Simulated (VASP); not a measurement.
Crystal: In3As.

```
CELL_PARAMETERS angstrom
5.10000 0.00000 0.00000
0.00000 5.10000 0.00000
0.00000 0.00000 5.10000
ATOMIC_POSITIONS crystal
As 0.00000 0.00000 0.00000
In 0.50000 0.00000 0.00000
In 0.00000 0.00000 0.50000
In 0.00000 0.50000 0.00000
```

```yaml
Program: VASP 6.6.1
Task: relaxation of cell and atoms
Functional: LDA
Potentials_or_basis: VASP PAW LDA potentials, release 64 (As, In_d)
Cutoff: 500 eV
k_mesh: 4 × 4 × 4
Occupations: gaussian, width 0.01 eV
Spin: no spin polarisation
```

At the start: pressure 9.4 GPa; volume 33.16 Å³/atom.

Where does the relaxation end?

Over 3 steps the energy falls by 232.4 meV/atom and the volume is 42.87 Å³/atom (+29.3 %); space group Pm-3m (No. 221, to 0.1 Å) before and after.

Step by step:
```tsv
step	energy change (eV)	largest force (eV/Å)	pressure (GPa)	volume (Å³)
1	0.0000	0.0000	9.35	132.65
2	-0.9285	0.0000	-0.22	173.39
3	-0.9295	0.0000	0.06	171.47
```

Final structure:
```
As In
1.0
     5.55554    0.00000    0.00000
     0.00000    5.55554    0.00000
     0.00000    0.00000    5.55554
As In
1 3
Cartesian
  0.0000 0.0000 0.0000
  2.7778 0.0000 0.0000
  0.0000 0.0000 2.7778
  0.0000 2.7778 0.0000
```

Caveat: the volume moved by over 15 % at a fixed basis, so the end points are rough.

Timing: the LDA cell relaxation behind this (4 atoms in its input) took 96 s (wall time) on one MPI rank of Intel Xeon (Emerald Rapids). The command was `mpirun -np 1 vasp_std > vasp.out`. The host was shared with other jobs.
